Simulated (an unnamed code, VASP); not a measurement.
Ni2Ge in VASP and in the unnamed code

Contents of POSCAR:

```
Ni2Ge
1.0
    4.2963917681      0.0000000000      0.0000000000
   -2.1481958840      3.7207844157      0.0000000000
    0.0000000000      0.0000000000      4.6343854845
Ni Ge
4 2
Direct
    0.6666666667      0.3333333333      0.2500000000
    0.3333333333      0.6666666667      0.7500000000
    0.0000000000      0.0000000000      0.0000000000
    0.0000000000      0.0000000000      0.5000000000
    0.6666666667      0.3333333333      0.7500000000
    0.3333333333      0.6666666667      0.2500000000
```

File INCAR.step1:

```
SYSTEM = Ni2Ge
PREC = Accurate ; ENCUT = 520
ISMEAR = 0 ; SIGMA = 0.15
LREAL = .FALSE. ; LASPH = .TRUE.
NELM = 100 ; NBANDS = 43
GGA = PE ; ALGO = Normal
EDIFF = 1E-4 ; LWAVE = .TRUE.
LCHARG = .FALSE.
```

The input INCAR.step2:

```
SYSTEM = Ni2Ge
PREC = Accurate ; ENCUT = 520
EDIFF = 1E-6 ; ISMEAR = 0
SIGMA = 0.15 ; LREAL = .FALSE.
LASPH = .TRUE. ; NELM = 100
ALGO = Normal ; ISIF = 2
LWAVE = .FALSE. ; LCHARG = .FALSE.
METAGGA = R2SCAN ; LMIXTAU = .TRUE.
NBANDS = 43 ; ISTART = 1
```

File KPOINTS:

```
regular mesh
0
G
  12 12 10
  0 0 0
```

Input for the unnamed code:

```yaml
crystal:
  lattice:
    - [4.2963917681, 0.0, 0.0]
    - [-2.148195884, 3.7207844157, 0.0]
    - [0.0, 0.0, 4.6343854845]
  atoms:
    - { symbol: Ni, position: [0.6666666667, 0.3333333333, 0.25] }
    - { symbol: Ni, position: [0.3333333333, 0.6666666667, 0.75] }
    - { symbol: Ni, position: [0.0, 0.0, 0.0] }
    - { symbol: Ni, position: [0.0, 0.0, 0.5] }
    - { symbol: Ge, position: [0.6666666667, 0.3333333333, 0.75] }
    - { symbol: Ge, position: [0.3333333333, 0.6666666667, 0.25] }
basis:
  ecutwfc: 500
kpoints:
  mp_grid: { grid: [12, 12, 10] }
hamiltonian:
  xc: r2scan
scf:
  occupations: { method: gaussian, width: 0.15 }
output:
  forces: true
  stress: true
  eigenvalues: true
```

Change from the starting cell: strain +0.080 along x and y, -0.080 along z, atoms carried along.

Alike in both runs: task single point; functional r2SCAN; k mesh 12 × 12 × 10; occupations gaussian, width 0.15 eV; no spin polarisation.

|  | VASP | unnamed code |
| --- | --- | --- |
| version | VASP 6.6.1 | unnamed code |
| potentials or method | VASP PAW PBE potentials, release 64 (Ni, Ge_d) | scalar-relativistic, plane waves, PAW |
| plane-wave cutoff (eV) | 520 | 500 |
| valence electrons in the cell | 68 | 100 |

|  | VASP | unnamed code | unnamed code less VASP |
| --- | --- | --- | --- |
| gap on the k mesh at the Fermi level (eV) | none | none | - |
| pressure (GPa) | -7.9 | -8.0 | -0.09 |
| traceless stress, the component that is largest in VASP (GPa) | 26.91 | 26.92 | +0.015 |

VASP's potentials were made for PBE, not for r2SCAN. A gap of «none» marks a metal or a gap that the smearing closes. The functional is the same, so the differences come from potentials, cutoffs and numerics. VASP's potentials hold 68 valence electrons a cell and the unnamed code's 100, so a difference there can come from the potentials and not from the codes.

Cost of the runs:

- unnamed code: 19 s of wall time on 2 threads of a virtual AMD Turin (Zen 5), started by `dft run input.yaml --threads 2 --pin off --max-ram 5120MiB --backend cpu --events-out ev --progress --plain --runs-dir out`.

Each run was timed once on a shared host, so it is rough. A run may also have computed things that aren't shown. The unnamed code was a development build.
